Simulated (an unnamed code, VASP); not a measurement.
# Two plane-wave programs on Si5Ge

```
Si Ge
1.0
     2.47357    1.42812    4.49217
    -2.47357    1.42812    4.49217
     0.00000   -2.85623    4.49217
Si Ge
5 1
Direct
  0.50000 0.79502 0.20498
  0.79502 0.20498 0.50000
  0.30427 0.30427 0.30427
  0.69573 0.69573 0.69573
  0.20498 0.50000 0.79502
  0.00000 0.00000 0.00000
```

Change from the starting cell: species swapped into the MgPd5 type (R32, No. 155).

Alike in both runs: functional PBE; k mesh 4 × 4 × 4; occupations gaussian, width 0.2 eV; no spin polarisation.

The unnamed code relaxed the structure, and its values are those at the end. VASP's run is a single point on that final structure, the one shown.

|  | VASP | unnamed code |
| --- | --- | --- |
| version | VASP 6.6.1 | unnamed code |
| potentials or method | VASP PAW PBE potentials, release 64 (Si, Ge_d) | scalar-relativistic, plane waves, PAW |
| plane-wave cutoff (eV) | 500 | 420 |
| valence electrons in the cell | 34 | 34 |

|  | VASP | unnamed code | unnamed code less VASP |
| --- | --- | --- | --- |
| gap on the k mesh at the Fermi level (eV) | none | none | - |
| pressure (GPa) | 0.0 | 0.1 | +0.03 |

A gap of «none» marks a metal or a gap that the smearing closes. The functional is the same, so the differences come from potentials, cutoffs and numerics.

The k mesh is coarse, so the values compare programs but aren't converged.

Cost of the runs:

- unnamed code: 73 s of wall time on 1 thread of an Intel Xeon at 2.5 GHz (Skylake/Cascade Lake), started by `dft run input.yaml --threads 1 --pin off --max-ram 2560MiB --backend cpu --events-out ev --progress --plain --runs-dir out`.

Each run was timed once on a shared host, so it is rough. The unnamed code's time covers its whole relaxation, of 12 steps. The unnamed code was a development build.
